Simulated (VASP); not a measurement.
# Re2GeSe3 (P4mm) in VASP: relaxation of cell and atoms with PBE

Aim: the relaxation of cell and atoms of Re2GeSe3 with PBE.

Program: VASP 6.6.1. These are calculated values, not measurements. Logs are shortened: lines on timing, memory, paths and dates and some standing lists are left out, and cuts for length are marked.

**1. The cell of the first run**

Symmetry: P4mm, No. 99, tetragonal system. The conventional cell has a = 3.058 Å, b = 3.058 Å, c = 12.503 Å, α = 90.00°, β = 90.00°, γ = 90.00°. Within 3.4 Å of Re (site symmetry 4mm) lie 4 Se at 2.61 Å and 4 Ge at 2.73 Å and 4 Re at 3.06 Å. Within 3.5 Å of Re (site symmetry 4mm) lie 8 Se at 2.64 to 2.67 Å and 4 Re at 3.06 Å. Within 3.6 Å of Ge (site symmetry 4mm) lie 4 Re at 2.73 Å and 4 Ge at 3.06 Å and 5 Se at 3.12 to 3.53 Å. Within 3.5 Å of Se (site symmetry 4mm) lie 4 Re at 2.64 Å and 5 Se at 3.06 to 3.08 Å. Within 3.6 Å of Se (site symmetry 4mm) lie 4 Re at 2.67 Å and 5 Se at 3.06 to 3.08 Å and 4 Ge at 3.53 Å. Within 3.4 Å of Se (site symmetry 4mm) lie 4 Re at 2.61 Å and 4 Se at 3.06 Å and 1 Ge at 3.12 Å.

The cell was generated, and may not be a known phase.

**2. Relaxation of cell and atoms, PBE, collinear spin**

The input, INCAR:

```
PREC     = Accurate       # precision mode
ENCUT    = 600            # plane-wave cutoff, eV
EDIFF    = 1E-7           # SCF threshold, eV
ISMEAR   = 0              # smearing method
SIGMA    = 0.1            # smearing width, eV
LREAL    = F              # projectors in reciprocal space
LASPH    = T              # aspherical terms in the spheres
NELM     = 200            # most SCF steps
ALGO     = Normal         # electronic algorithm
ISIF     = 3              # what is computed and relaxed
LWAVE    = F              # write WAVECAR
LCHARG   = F              # write CHGCAR
ISPIN    = 2              # spin polarisation
MAGMOM   = 0 0.48 0 0 0 0 # initial moments
LORBIT   = 11             # projections on sites
LMAXMIX  = 4              # l up to which the mixer works
GGA      = PE             # functional
IBRION   = 2              # ionic algorithm
NSW      = 90             # ionic steps
EDIFFG   = -0.04          # ionic threshold
GGA_COMPAT= F            
NELMIN   = 4
```

The input, KPOINTS:

```
Automatic mesh
0
Gamma
  6 6 2
```

The input, POSCAR:

```
Re2GeSe3
1.0
    3.0575955809      0.0000000000      0.0000000000
    0.0000000000      3.0575955809      0.0000000000
    0.0000000000      0.0000000000     12.5032264371
Re Ge Se
2 1 3
Direct
    0.0000000000      0.0000000000      0.0070150276
    0.5000000000      0.5000000000      0.4887559391
    0.5000000000      0.5000000000      0.1403048603
    0.0000000000      0.0000000000      0.6096726438
    0.0000000000      0.0000000000      0.3635094420
    0.5000000000      0.5000000000      0.8907440572
```

Potentials or basis: VASP PAW PBE potentials, release 64 (Re, Ge_d, Se).

Command:

```bash
cat potpaw_PBE.64/Re/POTCAR potpaw_PBE.64/Ge_d/POTCAR potpaw_PBE.64/Se/POTCAR > POTCAR
mpirun -np 1 vasp_std > vasp.out
```

OUTCAR:

```text
PREC = Accurate
   ENCUT = 600
   EDIFF = 1E-7
   ISMEAR = 0
   LREAL = F
   LASPH = T
   NELM = 200
   ISIF = 3
   ISPIN = 2
   LORBIT = 11
   GGA = PE
   IBRION = 2
   NSW = 90
   EDIFFG = -0.04
   NELMIN = 4

 ion  position               nearest neighbor table
   1  0.000  0.000  0.007-   6 2.61   6 2.61   6 2.61   6 2.61   3 2.73   3 2.73   3 2.73   3 2.73

   2  0.500  0.500  0.489-   4 2.64   4 2.64   4 2.64   4 2.64   5 2.67   5 2.67   5 2.67   5 2.67

   3  0.500  0.500  0.140-   1 2.73   1 2.73   1 2.73   1 2.73
   4  0.000  0.000  0.610-   2 2.64   2 2.64   2 2.64   2 2.64
   5  0.000  0.000  0.364-   2 2.67   2 2.67   2 2.67   2 2.67
   6  0.500  0.500  0.891-   1 2.61   1 2.61   1 2.61   1 2.61

  LATTYP: Found a simple tetragonal cell.
 ALAT       =     3.0575955809
 C/A-ratio  =     4.0892348600

  Lattice vectors:

 A1 = (   3.0575955809,   0.0000000000,   0.0000000000)
 A2 = (   0.0000000000,   3.0575955809,   0.0000000000)
 A3 = (   0.0000000000,   0.0000000000,  12.5032264371)

Analysis of symmetry for initial positions (statically):
=====================================================================
 Subroutine PRICEL returns:
 Original cell was already a primitive cell.

 Routine SETGRP: Setting up the symmetry group for a
 simple tetragonal supercell.

 Subroutine GETGRP returns: Found  8 space group operations
 (whereof  8 operations were pure point group operations)
 out of a pool of 16 trial point group operations.

The static configuration has the point symmetry C_4v.

Analysis of symmetry for dynamics (positions and initial velocities):
=====================================================================
 Subroutine PRICEL returns:
 Original cell was already a primitive cell.

 Routine SETGRP: Setting up the symmetry group for a
 simple tetragonal supercell.

 Subroutine GETGRP returns: Found  8 space group operations
 (whereof  8 operations were pure point group operations)
 out of a pool of 16 trial point group operations.

The dynamic configuration has the point symmetry C_4v.

Analysis of structural, dynamic, and magnetic symmetry:
=====================================================================
 Subroutine PRICEL returns:
 Original cell was already a primitive cell.

 Routine SETGRP: Setting up the symmetry group for a
 simple tetragonal supercell.

 Subroutine GETGRP returns: Found  8 space group operations
 (whereof  8 operations were pure point group operations)
 out of a pool of 16 trial point group operations.

The overall configuration has the point symmetry C_4v.

 Subroutine INISYM returns: Found  8 space group operations
 (whereof  8 operations are pure point group operations),
 and found     1 'primitive' translations

----------------------------------------------------------------------------------------

                                     Primitive cell

  volume of cell :     116.8913

  direct lattice vectors                    reciprocal lattice vectors
     3.057595581  0.000000000  0.000000000     0.327054371  0.000000000  0.000000000
     0.000000000  3.057595581  0.000000000     0.000000000  0.327054371  0.000000000
     0.000000000  0.000000000 12.503226437     0.000000000  0.000000000  0.079979356

  length of vectors
     3.057595581  3.057595581 12.503226437     0.327054371  0.327054371  0.079979356

  position of ions in fractional coordinates (direct lattice)
     0.000000000  0.000000000  0.007015028
     0.500000000  0.500000000  0.488755939
     0.500000000  0.500000000  0.140304860
     0.000000000  0.000000000  0.609672644
     0.000000000  0.000000000  0.363509442
     0.500000000  0.500000000  0.890744057

  ion indices of the primitive-cell ions
   primitive index   ion index
                 1           1
                 2           2
                 3           3
                 4           4
                 5           5
                 6           6

----------------------------------------------------------------------------------------

 KPOINTS: Automatic mesh

Automatic generation of k-mesh.
 Grid dimensions read from file:
 generate k-points for:    6    6    2

 Generating k-lattice:

  Cartesian coordinates                     Fractional coordinates (reciprocal lattice)
     0.054509062  0.000000000  0.000000000     0.166666667  0.000000000  0.000000000
     0.000000000  0.054509062  0.000000000     0.000000000  0.166666667  0.000000000
     0.000000000  0.000000000  0.039989678     0.000000000  0.000000000  0.500000000

  Length of vectors
     0.054509062  0.054509062  0.039989678

  Shift w.r.t. Gamma in fractional coordinates (k-lattice)
     0.000000000  0.000000000  0.000000000

 Subroutine IBZKPT returns following result:
 ===========================================

 Found     20 irreducible k-points:

 Following reciprocal coordinates:
            Coordinates               Weight
  0.000000  0.000000  0.000000      1.000000
  0.166667  0.000000  0.000000      4.000000
  0.333333  0.000000  0.000000      4.000000
  0.500000  0.000000  0.000000      2.000000
  0.166667  0.166667  0.000000      4.000000
  0.333333  0.166667  0.000000      8.000000
[... 12 lines left out ...]
  0.500000  0.333333  0.500000      4.000000
  0.500000  0.500000  0.500000      1.000000
   k-points           NKPTS =     20   k-points in BZ     NKDIM =     20   number of bands    NBANDS=     27
   number of dos      NEDOS =    301   number of ions     NIONS =      6
   total plane-waves  NPLWV =  57600
   dimension x,y,z NGX =    24 NGY =   24 NGZ =  100
   dimension x,y,z NGXF=    48 NGYF=   48 NGZF=  200
   ions per type =               2   1   3
   NGX,Y,Z   is equivalent  to a cutoff of  13.05, 13.05, 13.30 a.u.
   NGXF,Y,Z  is equivalent  to a cutoff of  26.10, 26.10, 26.59 a.u.
 SYSTEM =  unknown system
   PREC   = accura    normal or accurate (medium, high low for compatibility)
   ISTART =      0    job   : 0-new  1-cont  2-samecut
   ICHARG =      2    charge: 1-file 2-atom 10-const
   ISPIN  =      2    spin polarized calculation?
   LNONCOLLINEAR =      F non collinear calculations
   LSORBIT =      F    spin-orbit coupling
   LASPH  =      T    aspherical Exc in radial PAW
   ENCUT  =  600.0 eV  44.10 Ry    6.64 a.u.   6.11  6.11 24.97*2*pi/ulx,y,z
   NELM   =    200;   NELMIN=  4; NELMDL= -5     # of ELM steps
   EDIFF  = 0.1E-06   stopping-criterion for ELM
   LREAL  =      F    real-space projection
   EDIFFG = -.4E-01   stopping-criterion for IOM
   NSW    =     90    number of steps for IOM
   IBRION =      2    ionic relax: 0-MD 1-quasi-New 2-CG
   NFREE  =      1    steps in history (QN), initial steepest desc. (CG)
   ISIF   =      3    stress and relaxation
   ISYM   =      2    0-nonsym 1-usesym 2-fastsym
   POTIM  = 0.5000    time-step for ionic-motion
   TEBEG  =    0.0;   TEEND  =   0.0 temperature during run
   PSTRESS=    0.0 pullay stress
   NELECT =      46.0000    total number of electrons
   NUPDOWN=      -1.0000    fix difference up-down
   EMIN   =  10.00;   EMAX   =-10.00  energy-range for DOS
   EFERMI =   0.00;   METHOD = LEGACY
   ISMEAR =     0;   SIGMA  =   0.10  broadening in eV -4-tet -1-fermi 0-gaus
   EFERMI_NEDOS =   21; number of points for ismear=-14 and -15
   IALGO  =     38    algorithm
   IMIX   =      4    mixing-type and parameters
     AMIX     =   0.40;   BMIX     =  1.00
     AMIX_MAG =   1.60;   BMIX_MAG =  1.00
  volume/ion in A,a.u.               =      19.48       131.47
  Fermi-wavevector in a.u.,A,eV,Ry     =   1.199684  2.267073 19.582058  1.439241
  Thomas-Fermi vector in A             =   2.335540
   LORBIT       =     11    0 simple, 1 ext, 2 COOP (PROOUT), +10 PAW based schemes
   GGA     = PE    functional components
   LHFCALC =     F    Hartree Fock is set to
   AEXX    =    0.0000 exact exchange contribution
   IVDW    =     0    specifies the selected vdW correction
   LEPSILON=     F    determine dielectric tensor
   LRPA    =     F    only Hartree local field effects (RPA)
 conjugate gradient relaxation of ions
 spin polarized calculation
 Gauss-broadening in eV      SIGMA  =   0.10
  energy-cutoff  :      600.00
  volume of cell :      116.89
 maximum number of plane-waves:      3960
   NGX = 13   NGY = 13   NGZ = 49

--------------------------------------- Ionic step        1  -------------------------------------------

 number of electron      45.9999995 magnetization       0.0007665

 Free energy of the ion-electron system (eV)
  ---------------------------------------------------
  ext. energy  EPLUGINS =         0.00000000
  ---------------------------------------------------
  free energy    TOTEN  =       -38.93655120 eV

  energy without entropy =      -38.92650304  energy(sigma->0) =      -38.93152712

------------------------ aborting loop because EDIFF is reached ----------------------------------------

  FORCE on cell =-STRESS in cart. coord.  units (eV):
  Direction    XX          YY          ZZ          XY          YZ          ZX
  --------------------------------------------------------------------------------------
  -------------------------------------------------------------------------------------
  Total       -0.8895926     -0.8895926      1.3503938      0.0000000      0.0000000     -0.0000000
  in kB      -12.1932529    -12.1932529     18.5092502      0.0000000      0.0000000     -0.0000000
  external PRESSURE =      -1.9590852 kB  Pullay stress =       0.0000000 kB
[... 101 lines left out ...]
  FREE ENERGIE OF THE ION-ELECTRON SYSTEM (eV)
  ---------------------------------------------------
  free  energy   TOTEN  =       -38.9605267694 eV

  energy  without entropy=      -38.9487213061  energy(sigma->0) =      -38.95462404

[... ionic steps 4 to 11 ...]

--------------------------------------- Ionic step       12  -------------------------------------------

 number of electron      45.9999989 magnetization       0.0000000

 number of electron      45.9999989 magnetization      -0.0000031

------------------------ aborting loop because EDIFF is reached ----------------------------------------

  FORCE on cell =-STRESS in cart. coord.  units (eV):
  Direction    XX          YY          ZZ          XY          YZ          ZX
  --------------------------------------------------------------------------------------
  -------------------------------------------------------------------------------------
  Total       -0.0829255     -0.0829255     -0.1012361      0.0000000      0.0000000      0.0000000
  in kB       -1.1240788     -1.1240788     -1.3722845      0.0000000      0.0000000      0.0000000
  external PRESSURE =      -1.2068140 kB  Pullay stress =       0.0000000 kB
[... 65 lines left out ...]
  energy  without entropy=      -38.9523055890  energy(sigma->0) =      -38.95819411

--------------------------------------- Ionic step       14  -------------------------------------------

 number of electron      45.9999989 magnetization      -0.0000006

 Free energy of the ion-electron system (eV)
  ---------------------------------------------------
  ext. energy  EPLUGINS =         0.00000000
  ---------------------------------------------------
  free energy    TOTEN  =       -38.96427171 eV

  energy without entropy =      -38.95243629  energy(sigma->0) =      -38.95835400

 E-fermi :   5.9925     XC(G=0): -10.8520

 val. band max:        5.9793947858   @ k =   0.3333   0.3333   0.5000
 cond. band min:       6.0658092802   @ k =   0.5000   0.3333   0.5000
 fundamental gap:      0.0864144943
 Fermi energy:         5.9925373394

 spin component 1

 k-point     1 :       0.0000    0.0000    0.0000
  band No.  band energies     occupation
      1     -18.2763      1.00000
      2     -18.2154      1.00000
      3     -18.1941      1.00000
      4     -18.1922      1.00000
      5     -18.1922      1.00000
      6     -10.4313      1.00000
[... 589 lines left out ...]
     26       7.6654      0.00000
     27       8.3145      0.00000
 Fermi energy:         5.9925373394

 spin component 2

 k-point     1 :       0.0000    0.0000    0.0000
  band No.  band energies     occupation
      1     -18.2763      1.00000
      2     -18.2154      1.00000
      3     -18.1941      1.00000
      4     -18.1922      1.00000
      5     -18.1922      1.00000
      6     -10.4313      1.00000
[... 622 lines left out ...]
  FREE ENERGIE OF THE ION-ELECTRON SYSTEM (eV)
  ---------------------------------------------------
  free  energy   TOTEN  =       -38.9642717136 eV

  energy  without entropy=      -38.9524362862  energy(sigma->0) =      -38.95835400

 reached required accuracy - stopping structural energy minimisation

 total charge

# of ion       s       p       d       tot
------------------------------------------
    1        0.486   0.497   4.928   5.911
    2        0.453   0.488   4.852   5.793
    3        1.247   0.971  10.034  12.252
    4        1.496   2.229   0.084   3.809
    5        1.503   2.202   0.085   3.790
    6        1.491   2.236   0.106   3.832
--------------------------------------------------
tot          6.675   8.622  20.090  35.387

 magnetization (x)

# of ion       s       p       d       tot
------------------------------------------
    1        0.000   0.000   0.000   0.000
    2        0.000   0.000   0.000   0.000
    3       -0.000  -0.000   0.000  -0.000
    4       -0.000  -0.000  -0.000  -0.000
    5        0.000  -0.000  -0.000  -0.000
    6       -0.000  -0.000  -0.000  -0.000
--------------------------------------------------
tot         -0.000  -0.000   0.000   0.000
```

Wall time 52 min (1 thread of Intel Xeon 8259CL, shared host); peak memory 0.37 GiB.

Results:

* Free energy: -38.9643 eV
* Relaxed volume: 19.74 Å³/atom
* Relaxed cell: a = 3.043 Å, b = 3.043 Å, c = 12.795 Å, α = 90.00°, β = 90.00°, γ = 90.00°
* Space group after relaxing (to 0.1 Å): P4mm (No. 99)
* Energy gained by relaxing: 4.6 meV/atom
* Ionic steps: 14
* Pressure after relaxing: -0.1 GPa
* Largest force after relaxing: 0.022 eV/Å
* Band gap on the k mesh: zero (filled and empty bands overlap)
* Net moment: 0.00 μB per cell
* Valence electrons inside the program's atomic spheres: Re 5.91, 5.79; Ge 12.25; Se 3.81, 3.79, 3.83

Forces on the atoms (eV/Å):
```
Re   0.000  0.000  0.000
Re   0.000  0.000  0.008
Ge   0.000  0.000 -0.014
Se   0.000  0.000 -0.020
Se   0.000  0.000  0.004
Se   0.000  0.000  0.022
```

The path:
```tsv
step	energy change (eV)	largest force (eV/Å)	pressure (GPa)	volume (Å³)
1	0.0000	0.4696	-0.20	116.89
2	-0.0235	0.0982	0.44	116.48
3	-0.0240	0.0874	0.35	116.53
4	-0.0248	0.1171	-0.28	117.21
5	-0.0248	0.1059	-0.16	117.06
6	-0.0257	0.0560	0.02	117.18
7	-0.0258	0.0801	0.06	117.22
8	-0.0267	0.0525	0.10	117.43
9	-0.0271	0.0507	0.11	117.62
10	-0.0268	0.1249	0.13	118.02
11	-0.0272	0.0638	0.11	117.75
12	-0.0275	0.0620	-0.12	118.20
13	-0.0275	0.0618	-0.22	118.39
14	-0.0277	0.0224	-0.14	118.46
```

Final structure:
```
CELL_PARAMETERS angstrom
3.04272 0.00000 0.00000
0.00000 3.04272 0.00000
0.00000 0.00000 12.79531
ATOMIC_POSITIONS crystal
Re 0.00000 0.00000 0.00460
Re 0.50000 0.50000 0.48854
Ge 0.50000 0.50000 0.13883
Se 0.00000 0.00000 0.60984
Se 0.00000 0.00000 0.36536
Se 0.50000 0.50000 0.89283
```

Caveat: spin-orbit coupling is left out, which moves the levels of the heavy elements; this functional lacks dispersion, which binds layers or chains, so the pressure and a relaxed spacing across them are unreliable.

The gap in the log of VASP goes by the Fermi energy; the results here count the filled bands.